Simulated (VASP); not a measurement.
Write the native input for VASP 6.6.1 that does the following.

| Property | Result |
| --- | --- |
| Task | single point |
| Functional | PBE |
| Potentials or basis | VASP PAW PBE potentials, release 64 (Sc_sv, P, Se) |
| Cutoff | 400 eV |
| k mesh | 3 × 4 × 3 |
| Occupations | fermi-dirac, width 0.1 eV |
| Spin | no spin polarisation |
| Dipole correction | no |
| Further INCAR settings | ALGO = Normal; EDIFF = 1e-06; NBANDS = 31 |

The structure of ScPSe lies in POSCAR:

```
ScPSe
1.0
    0.0000000000      0.0000000000      4.9867300000
    3.5810120000      0.0000000000      0.0000000000
    1.7905060000      6.3769320000     -2.4933650000
Sc P Se
2 2 2
Direct
    0.6169756591      0.8831237974      0.2356887293
    0.3768608474      0.1186092437      0.7595014342
    0.2291040976      0.4952600342      0.0022143877
    0.7798871164      0.5000919460      0.0015106010
    0.2117258265      0.7899419443      0.4238390812
    0.7893710414      0.2119908783      0.5775826056
```

These files were run (other wordings do the same):

INCAR

```
PREC = Accurate ; ENCUT = 400
EDIFF = 1E-6 ; ISMEAR = -1
SIGMA = 0.1 ; LREAL = False
LASPH = True ; NELM = 120
ALGO = Normal ; ISIF = 2
LWAVE = False ; LCHARG = False
GGA = PE ; NBANDS = 31
GGA_COMPAT = False
```

KPOINTS

```
regular mesh
0
Gamma
  3 4 3
```

Potentials or basis: VASP PAW PBE potentials, release 64 (Sc_sv, P, Se).

Run with:

```bash
$ cat potpaw_PBE.64/Sc_sv/POTCAR potpaw_PBE.64/P/POTCAR potpaw_PBE.64/Se/POTCAR > POTCAR
$ mpirun -np 1 vasp_std > vasp.out
```

Results of the run:

| Property | Result |
| --- | --- |
| Pressure | 2.6 GPa |
| Largest force | 1.484 eV/Å |
| Band gap on the k mesh | zero (bands 22 and 23 overlap by 1.19 eV) |

Caveat: the k points lie up to 0.46 Å⁻¹ apart, too coarse for converged energies and pressures of a metal; forces of over 1 eV/Å act on the atoms, so gaps and moduli don't describe the material at rest.

It took 76 s on 1 thread of Intel(R) Xeon(R) Processor (Emerald Rapids), on a shared host, peak memory 0.21 GiB.
